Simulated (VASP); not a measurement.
# SiGe5 (P-62m) in VASP: single point with PBE

Aim: the single point of SiGe5 with PBE.

All numbers are computed with VASP 6.6.1; they aren't measurements. Logs are shortened: lines on timing, memory, paths and dates and some standing lists are left out, and cuts for length are marked.

## Step 1: The cell of the first run

Symmetry: P-62m, No. 189, hexagonal system. The conventional cell has a = 5.229 Å, b = 5.229 Å, c = 4.766 Å, α = 90.00°, β = 90.00°, γ = 120.00°. Si (site symmetry -62m) has 12 Ge at 2.93 to 3.02 Å within 3.9 Å. Within 3.9 Å of Ge (site symmetry m2m) lie 2 Si at 2.93 Å and 10 Ge at 2.95 to 3.05 Å. Within 3.9 Å of Ge (site symmetry -6) lie 9 Ge at 2.96 to 3.02 Å and 3 Si at 3.02 Å.

The cell was generated, and may not be a known phase.

## Step 2: Single point, PBE

INCAR

```
PREC = Accurate
ENCUT = 500
EDIFF = 1E-6
ISMEAR = 0
SIGMA = 0.2
LREAL = F
LASPH = T
NELM = 120
ALGO = Normal
ISIF = 2
LWAVE = F
LCHARG = F
GGA = PE
NBANDS = 46
GGA_COMPAT = F
```

KPOINTS

```
Automatic mesh
0
Gamma
  4 4 3
```

POSCAR

```
SiGe5
1.0
    5.2288076675      0.0000000000      0.0000000000
   -2.6144038337      4.5282802715      0.0000000000
    0.0000000000      0.0000000000      4.7661848170
Si Ge
1 5
Direct
    0.0000000000      0.0000000000      0.5000000000
    0.0000000000      0.6744248574      0.0000000000
    0.3333333333      0.6666666667      0.5000000000
    0.6744248574      0.0000000000      0.0000000000
    0.6666666667      0.3333333333      0.5000000000
    0.3255751426      0.3255751426      0.0000000000
```

Potentials or basis: VASP PAW PBE potentials, release 64 (Si, Ge_d).

Run with:

```
$ cat potpaw_PBE.64/Si/POTCAR potpaw_PBE.64/Ge_d/POTCAR > POTCAR
$ mpirun -np 1 vasp_std > vasp.out
```

OUTCAR:

```text
PREC = Accurate
   ENCUT = 500
   EDIFF = 1E-6
   ISMEAR = 0
   LREAL = F
   LASPH = T
   NELM = 120
   ISIF = 2
   GGA = PE

 ion  position               nearest neighbor table
   1  0.000  0.000  0.500-   2 2.93   2 2.93   6 2.93   6 2.93   4 2.93   4 2.93   3 3.02   5 3.02
                             3 3.02   5 3.02   5 3.02   3 3.02
   2  0.000  0.674  0.000-   1 2.93   1 2.93
   3  0.333  0.667  0.500-   1 3.02   1 3.02   1 3.02
   4  0.674  0.000  0.000-   1 2.93   1 2.93
   5  0.667  0.333  0.500-   1 3.02   1 3.02   1 3.02
   6  0.326  0.326  0.000-   1 2.93   1 2.93

  LATTYP: Found a hexagonal cell.
 ALAT       =     5.2288076675
 C/A-ratio  =     0.9115242174

  Lattice vectors:

 A1 = (   5.2288076675,   0.0000000000,   0.0000000000)
 A2 = (  -2.6144038337,   4.5282802715,   0.0000000000)
 A3 = (   0.0000000000,   0.0000000000,   4.7661848170)

Analysis of symmetry for initial positions (statically):
=====================================================================
 Subroutine PRICEL returns:
 Original cell was already a primitive cell.

 Routine SETGRP: Setting up the symmetry group for a
 hexagonal supercell.

 Subroutine GETGRP returns: Found 12 space group operations
 (whereof 12 operations were pure point group operations)
 out of a pool of 24 trial point group operations.

The static configuration has the point symmetry D_3h.

Analysis of symmetry for dynamics (positions and initial velocities):
=====================================================================
 Subroutine PRICEL returns:
 Original cell was already a primitive cell.

 Routine SETGRP: Setting up the symmetry group for a
 hexagonal supercell.

 Subroutine GETGRP returns: Found 12 space group operations
 (whereof 12 operations were pure point group operations)
 out of a pool of 24 trial point group operations.

The dynamic configuration has the point symmetry D_3h.

 Subroutine INISYM returns: Found 12 space group operations
 (whereof 12 operations are pure point group operations),
 and found     1 'primitive' translations

----------------------------------------------------------------------------------------

                                     Primitive cell

  volume of cell :     112.8514

  direct lattice vectors                    reciprocal lattice vectors
     5.228807667  0.000000000  0.000000000     0.191248190  0.110417194  0.000000000
    -2.614403834  4.528280271  0.000000000     0.000000000  0.220834387  0.000000000
     0.000000000  0.000000000  4.766184817     0.000000000  0.000000000  0.209811419

  length of vectors
     5.228807667  5.228807667  4.766184817     0.220834387  0.220834387  0.209811419

  position of ions in fractional coordinates (direct lattice)
     0.000000000  0.000000000  0.500000000
     0.000000000  0.674424857  0.000000000
     0.333333333  0.666666667  0.500000000
     0.674424857  0.000000000  0.000000000
     0.666666667  0.333333333  0.500000000
     0.325575143  0.325575143  0.000000000

  ion indices of the primitive-cell ions
   primitive index   ion index
                 1           1
                 2           2
                 3           3
                 4           4
                 5           5
                 6           6

----------------------------------------------------------------------------------------

 KPOINTS: Automatic mesh

Automatic generation of k-mesh.
 Grid dimensions read from file:
 generate k-points for:    4    4    3

 Generating k-lattice:

  Cartesian coordinates                     Fractional coordinates (reciprocal lattice)
     0.047812047  0.027604298  0.000000000     0.250000000  0.000000000  0.000000000
     0.000000000  0.055208597  0.000000000     0.000000000  0.250000000  0.000000000
     0.000000000  0.000000000  0.069937140     0.000000000  0.000000000  0.333333333

  Length of vectors
     0.055208597  0.055208597  0.069937140

  Shift w.r.t. Gamma in fractional coordinates (k-lattice)
     0.000000000  0.000000000  0.000000000

 Subroutine IBZKPT returns following result:
 ===========================================

 Found      8 irreducible k-points:

 Following reciprocal coordinates:
            Coordinates               Weight
  0.000000  0.000000  0.000000      1.000000
  0.250000  0.000000  0.000000      6.000000
  0.500000  0.000000  0.000000      3.000000
  0.250000  0.250000  0.000000      6.000000
  0.000000  0.000000  0.333333      2.000000
  0.250000  0.000000  0.333333     12.000000
  0.500000  0.000000  0.333333      6.000000
  0.250000  0.250000  0.333333     12.000000
   k-points           NKPTS =      8   k-points in BZ     NKDIM =      8   number of bands    NBANDS=     46
   number of dos      NEDOS =    301   number of ions     NIONS =      6
   total plane-waves  NPLWV =  57600
   dimension x,y,z NGX =    40 NGY =   40 NGZ =   36
   dimension x,y,z NGXF=    80 NGYF=   80 NGZF=   72
   ions per type =               1   5
   NGX,Y,Z   is equivalent  to a cutoff of  12.72, 12.72, 12.56 a.u.
   NGXF,Y,Z  is equivalent  to a cutoff of  25.44, 25.44, 25.11 a.u.
 SYSTEM =  unknown system
   PREC   = accura    normal or accurate (medium, high low for compatibility)
   ISTART =      0    job   : 0-new  1-cont  2-samecut
   ICHARG =      2    charge: 1-file 2-atom 10-const
   ISPIN  =      1    spin polarized calculation?
   LNONCOLLINEAR =      F non collinear calculations
   LSORBIT =      F    spin-orbit coupling
   LASPH  =      T    aspherical Exc in radial PAW
   ENCUT  =  500.0 eV  36.75 Ry    6.06 a.u.   9.53  9.53  8.69*2*pi/ulx,y,z
   NELM   =    120;   NELMIN=  2; NELMDL= -5     # of ELM steps
   EDIFF  = 0.1E-05   stopping-criterion for ELM
   LREAL  =      F    real-space projection
   EDIFFG = 0.1E-04   stopping-criterion for IOM
   NSW    =      0    number of steps for IOM
   IBRION =     -1    ionic relax: 0-MD 1-quasi-New 2-CG
   NFREE  =      0    steps in history (QN), initial steepest desc. (CG)
   ISIF   =      2    stress and relaxation
   ISYM   =      2    0-nonsym 1-usesym 2-fastsym
   POTIM  = 0.5000    time-step for ionic-motion
   TEBEG  =    0.0;   TEEND  =   0.0 temperature during run
   PSTRESS=    0.0 pullay stress
   NELECT =      74.0000    total number of electrons
   NUPDOWN=      -1.0000    fix difference up-down
   EMIN   =  10.00;   EMAX   =-10.00  energy-range for DOS
   EFERMI =   0.00;   METHOD = LEGACY
   ISMEAR =     0;   SIGMA  =   0.20  broadening in eV -4-tet -1-fermi 0-gaus
   EFERMI_NEDOS =   21; number of points for ismear=-14 and -15
   IALGO  =     38    algorithm
   IMIX   =      4    mixing-type and parameters
     AMIX     =   0.40;   BMIX     =  1.00
     AMIX_MAG =   1.60;   BMIX_MAG =  1.00
  volume/ion in A,a.u.               =      18.81       126.93
  Fermi-wavevector in a.u.,A,eV,Ry     =   1.422274  2.687707 27.522708  2.022862
  Thomas-Fermi vector in A             =   2.542995
   LORBIT       =      0    0 simple, 1 ext, 2 COOP (PROOUT), +10 PAW based schemes
   GGA     = PE    functional components
   LHFCALC =     F    Hartree Fock is set to
   AEXX    =    0.0000 exact exchange contribution
   IVDW    =     0    specifies the selected vdW correction
   LEPSILON=     F    determine dielectric tensor
   LRPA    =     F    only Hartree local field effects (RPA)
 non-spin polarized calculation
 Gauss-broadening in eV      SIGMA  =   0.20
  energy-cutoff  :      500.00
  volume of cell :      112.85
 maximum number of plane-waves:      2892
 NGX is ok and might be reduce to    40
   NGX = 19   NGY = 19   NGZ = 17

 number of electron      73.9999994 magnetization

 Free energy of the ion-electron system (eV)
  ---------------------------------------------------
  ext. energy  EPLUGINS =         0.00000000
  ---------------------------------------------------
  free energy    TOTEN  =       -25.60527255 eV

  energy without entropy =      -25.54270518  energy(sigma->0) =      -25.57398886

 E-fermi :   6.5339     XC(G=0): -11.1174

 val. band max:        6.4465748606   @ k =   0.2500   0.0000   0.0000
 cond. band min:       6.6863047747   @ k =   0.0000   0.0000   0.0000
 fundamental gap:      0.2397299141
 Fermi energy:         6.5339447171

 k-point     1 :       0.0000    0.0000    0.0000
  band No.  band energies     occupation
      1     -17.8799      2.00000
      2     -17.8799      2.00000
      3     -17.8601      2.00000
      4     -17.8601      2.00000
      5     -17.8541      2.00000
      6     -17.8541      2.00000
[... 38 lines left out ...]
     45      11.9599      0.00000
     46      11.9599      0.00000

 k-point     2 :       0.2500    0.0000    0.0000
  band No.  band energies     occupation
      1     -17.8820      2.00000
      2     -17.8760      2.00000
      3     -17.8721      2.00000
      4     -17.8692      2.00000
      5     -17.8668      2.00000
      6     -17.8602      2.00000
[... 38 lines left out ...]
     45      10.8657      0.00000
     46      10.9487      0.00000

 k-point     3 :       0.5000    0.0000    0.0000
  band No.  band energies     occupation
      1     -17.9010      2.00000
      2     -17.8764      2.00000
      3     -17.8730      2.00000
      4     -17.8693      2.00000
      5     -17.8660      2.00000
      6     -17.8596      2.00000
[... 38 lines left out ...]
     45      12.2689      0.00000
     46      12.5240      0.00000

 k-point     4 :       0.2500    0.2500    0.0000
  band No.  band energies     occupation
      1     -17.8922      2.00000
      2     -17.8905      2.00000
      3     -17.8825      2.00000
      4     -17.8687      2.00000
      5     -17.8645      2.00000
      6     -17.8614      2.00000
[... 38 lines left out ...]
     45      10.9781      0.00000
     46      12.9459      0.00000

 k-point     5 :       0.0000    0.0000    0.3333
  band No.  band energies     occupation
      1     -17.8673      2.00000
      2     -17.8673      2.00000
      3     -17.8620      2.00000
      4     -17.8620      2.00000
      5     -17.8589      2.00000
      6     -17.8576      2.00000
[... 38 lines left out ...]
     45      12.0229      0.00000
     46      13.6544      0.00000

 k-point     6 :       0.2500    0.0000    0.3333
  band No.  band energies     occupation
      1     -17.8751      2.00000
      2     -17.8716      2.00000
      3     -17.8673      2.00000
      4     -17.8665      2.00000
      5     -17.8633      2.00000
      6     -17.8594      2.00000
[... 38 lines left out ...]
     45      11.6898      0.00000
     46      12.0872      0.00000

 k-point     7 :       0.5000    0.0000    0.3333
  band No.  band energies     occupation
      1     -17.8920      2.00000
      2     -17.8764      2.00000
      3     -17.8729      2.00000
      4     -17.8686      2.00000
      5     -17.8684      2.00000
      6     -17.8631      2.00000
[... 38 lines left out ...]
     45      10.5495      0.00000
     46      11.4292      0.00000

 k-point     8 :       0.2500    0.2500    0.3333
  band No.  band energies     occupation
      1     -17.8876      2.00000
      2     -17.8834      2.00000
      3     -17.8782      2.00000
      4     -17.8724      2.00000
      5     -17.8629      2.00000
      6     -17.8619      2.00000
[... 38 lines left out ...]
     45      11.1625      0.00000
     46      12.5030      0.00000

------------------------ aborting loop because EDIFF is reached ----------------------------------------

  FORCE on cell =-STRESS in cart. coord.  units (eV):
  Direction    XX          YY          ZZ          XY          YZ          ZX
  --------------------------------------------------------------------------------------
  -------------------------------------------------------------------------------------
  Total        0.4674924      0.4674924      0.2013072      0.0000000      0.0000000      0.0000000
  in kB        6.6370985      6.6370985      2.8580050      0.0000000      0.0000000      0.0000000
  external PRESSURE =       5.3774007 kB  Pullay stress =       0.0000000 kB

 VOLUME and BASIS-vectors are now :
 -----------------------------------------------------------------------------
  energy-cutoff  :      500.00
  volume of cell :      112.85
      direct lattice vectors                 reciprocal lattice vectors
     5.228807667  0.000000000  0.000000000     0.191248190  0.110417194  0.000000000
    -2.614403834  4.528280271  0.000000000     0.000000000  0.220834387  0.000000000
     0.000000000  0.000000000  4.766184817     0.000000000  0.000000000  0.209811419

 POSITION                                       TOTAL-FORCE (eV/Angst)
 -----------------------------------------------------------------------------------
      0.00000      0.00000      2.38309         0.000000     -0.000000     -0.000000
     -1.76322      3.05398      0.00000         0.006552     -0.011348     -0.000000
     -0.00000      3.01885      2.38309         0.000000     -0.000000     -0.000000
      3.52644      0.00000      0.00000        -0.013104     -0.000000     -0.000000
      2.61440      1.50943      2.38309         0.000000     -0.000000     -0.000000
      0.85118      1.47430      0.00000         0.006552      0.011348      0.000000
 -----------------------------------------------------------------------------------
    total drift:                               -0.000000     -0.000000     -0.000000

  FREE ENERGIE OF THE ION-ELECTRON SYSTEM (eV)
  ---------------------------------------------------
  free  energy   TOTEN  =       -25.6052725485 eV

  energy  without entropy=      -25.5427051766  energy(sigma->0) =      -25.57398886
```

It used 38 s of CPU time on 1 thread of Intel(R) Xeon(R) Processor (Emerald Rapids) (shared host).

Results:

```yaml
Free_energy: -25.6053 eV
Pressure: 0.5 GPa
Largest_force: 0.013 eV/Å
Band_gap_on_the_k_mesh: zero (bands 37 and 38 overlap by 2.15 eV)
```

Forces in eV/Å, atoms in the order of the input:
```
Si   0.000  0.000  0.000
Ge   0.007 -0.011  0.000
Ge   0.000  0.000  0.000
Ge  -0.013  0.000  0.000
Ge   0.000  0.000  0.000
Ge   0.007  0.011  0.000
```

Caveat: the k points lie up to 0.44 Å⁻¹ apart, too coarse for converged energies and pressures of a metal.

The gap in the log of VASP goes by the Fermi energy; the results here count the filled bands.